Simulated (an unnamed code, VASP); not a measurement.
TaWC2: VASP beside the unnamed code

```
W Ta C
1.0
     1.55061    0.89525    5.03267
    -1.55061    0.89525    5.03267
     0.00000   -1.79049    5.03267
W Ta C
1 1 2
Direct
  0.00000 0.00000 0.00000
  0.50000 0.50000 0.50000
  0.25093 0.25093 0.25093
  0.74907 0.74907 0.74907
```

Alike in both runs: task single point; functional LDA; k mesh 10 × 10 × 10; occupations fermi-dirac, width 0.05 eV; no spin polarisation.

|  | VASP | unnamed code |
| --- | --- | --- |
| version | VASP 6.6.1 | unnamed code |
| potentials or method | VASP PAW LDA potentials, release 64 (W_sv, Ta_sv_GW, C) | unnamed-code PAW |
| plane-wave cutoff (eV) | 700 | 420 |
| valence electrons in the cell | 35 | 35 |

|  | VASP | unnamed code | unnamed code less VASP |
| --- | --- | --- | --- |
| gap on the k mesh at the Fermi level (eV) | none | none | - |
| pressure (GPa) | -1.2 | -2.8 | -1.58 |
| rms of the force components (eV/Å) | 0.028 | 0.037 | +0.0093 |

LDA's correlation is that of Perdew and Zunger in VASP and of Perdew and Wang (1992) in the unnamed code. Atom by atom the forces differ by 0.009 eV/Å (rms over components). A gap of «none» marks a metal or a gap that the smearing closes.

Spin-orbit coupling is off throughout.

Run times:

- unnamed code: 2.5 s of wall time on 2 threads of an Arm Neoverse V2, started by `dft run input.yaml --threads 2 --pin off --max-ram 5632MiB --backend cpu --events-out ev --progress --plain --runs-dir out`.

Each time is that of a single run on a host shared with other jobs, which can slow it. A time includes anything else that the run computed. The unnamed code was a development build.
